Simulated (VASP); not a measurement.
Input of a VASP 6.6.1 run:

The input INCAR:

```
PREC = Accurate
ENCUT = 520
EDIFF = 1E-7
ISMEAR = 0
SIGMA = 0.1
LREAL = F
LASPH = T
NELM = 60
ALGO = Normal
ISIF = 2
LWAVE = F
LCHARG = T
LDIPOL = T
IDIPOL = 3
DIPOL = 0.5 0.5 0.297
GGA = PE
LELF = T
LVHAR = T
LVACPOTAV = T
NBANDS = 11
```

Contents of KPOINTS:

```
regular mesh
0
Gamma
  18 18 1
```

The input POSCAR:

```
BeB2
1.0
    3.0364573798      0.0000000029      0.0000000000
   -1.5182286924      2.6296492269      0.0000000000
    0.0000000000      0.0000000000     24.9482296000
Be B
1 2
Direct
    0.0000000000      0.0000000000      0.3120080505
    0.3333333333      0.6666666667      0.2891767142
    0.6666666667      0.3333333333      0.2891767142
```

Potentials or basis: VASP PAW PBE potentials, release 64 (Be, B).

Launch:

```sh
$ cat potpaw_PBE.64/Be/POTCAR potpaw_PBE.64/B/POTCAR > POTCAR
$ mpirun -np 1 vasp_std > vasp.out
```

(1) Estimate the band gap on the k mesh.

(2) What does it give for the largest force?

## Answers

(1) zero (band 4 reaches -2.37 eV, above the bottom of band 5 at -2.45 eV).

(2) 0.005 eV/Å.

The PBE single point behind this (3 atoms in its input) needed 50 s of wall time on one MPI rank of Intel Xeon 6975P-C (Granite Rapids). The host was shared, so the time is rough.
